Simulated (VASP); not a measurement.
# Si7O16 (a cell with a defect): single point with PBE

Si7O16 (a cell with a defect):

```xyz
23
Lattice="0.0000 5.0814 7.0944 5.0814 0.0000 7.0944 5.0814 5.0814 0.0000" Properties=species:S:1:pos:R:3 pbc="T T T"
Si    3.7924    3.7806    3.2591
Si    8.8722    8.8631   10.9346
Si    3.6167    1.4323    5.4785
Si    4.0633    6.0978    5.4631
Si    6.1046    4.0532    8.7293
Si    6.5283    8.6879    8.7157
Si    1.2669    1.2566    0.0039
O     5.0783    3.2656    2.3547
O     5.1242    4.1093   10.0381
O     5.3307    5.3336    6.3488
O     5.1535    6.2672   13.0836
O     4.1085    5.1190    4.1526
O     8.3476   10.1478   11.8367
O     6.1543    2.6836    7.8604
O     6.8956    7.9417    7.1950
O     1.2155    0.0675    1.1199
O     5.3496    5.3266    7.8442
O     2.5473    4.1885    2.2587
O     7.6824    8.4740    9.8545
O     7.9613    6.9026    6.9994
O     2.6912    6.1573    6.3278
O     3.4199    2.5860    4.3381
O     9.2990    7.6220   11.9349
```

* Program: VASP 6.6.1
* Task: single point
* Functional: PBE
* Potentials or basis: VASP PAW PBE potentials, release 64 (Si, O)
* Cutoff: 520 eV
* k mesh: 1 × 1 × 1
* Occupations: fermi-dirac, width 0.01 eV
* Spin: no spin polarisation
* Dipole correction: no
* Further INCAR settings: ALGO = Normal; EDIFF = 1e-06; NBANDS = 79

```yaml
Pressure: -6.4 GPa
Largest_force: 0.089 eV/Å
```

Forces in eV/Å, atoms in the order of the input:
```
Si   0.009 -0.020  0.002
Si  -0.004 -0.013  0.002
Si  -0.007 -0.018 -0.048
Si  -0.026  0.054 -0.042
Si   0.024 -0.036  0.043
Si  -0.021 -0.005  0.076
Si   0.013  0.016  0.000
O    0.009 -0.005  0.005
O   -0.007 -0.002  0.002
O    0.018  0.003 -0.087
O   -0.011 -0.004  0.015
O    0.001 -0.026  0.001
O    0.001  0.001 -0.006
O   -0.004 -0.011 -0.012
O   -0.015  0.021  0.005
O    0.001 -0.006 -0.017
O   -0.003  0.009  0.071
O   -0.008  0.055 -0.001
O   -0.016  0.047 -0.005
O    0.034 -0.047 -0.015
O   -0.011 -0.001  0.010
O    0.019  0.005  0.002
O    0.004 -0.017 -0.002
```

Stress tensor (GPa, compression positive):
```
-5.28  4.47  0.12
 4.47 -5.30 -0.16
 0.12 -0.16 -8.76
```

Levels at points of the mesh, in eV from the Fermi level:
```tsv
k point	band 59	band 60	band 61	band 62	band 63	band 64	band 65	band 66
(0.00, 0.00, 0.00)	-1.39	-1.33	-0.40	-0.29	2.99	3.30	3.96	6.46
```

It took 69 s on 1 thread of Intel Xeon 8481C, with other jobs on the host, peak memory 0.54 GiB.

Caveat: the k points lie up to 0.98 Å⁻¹ apart, too coarse for converged energies, forces and pressures.
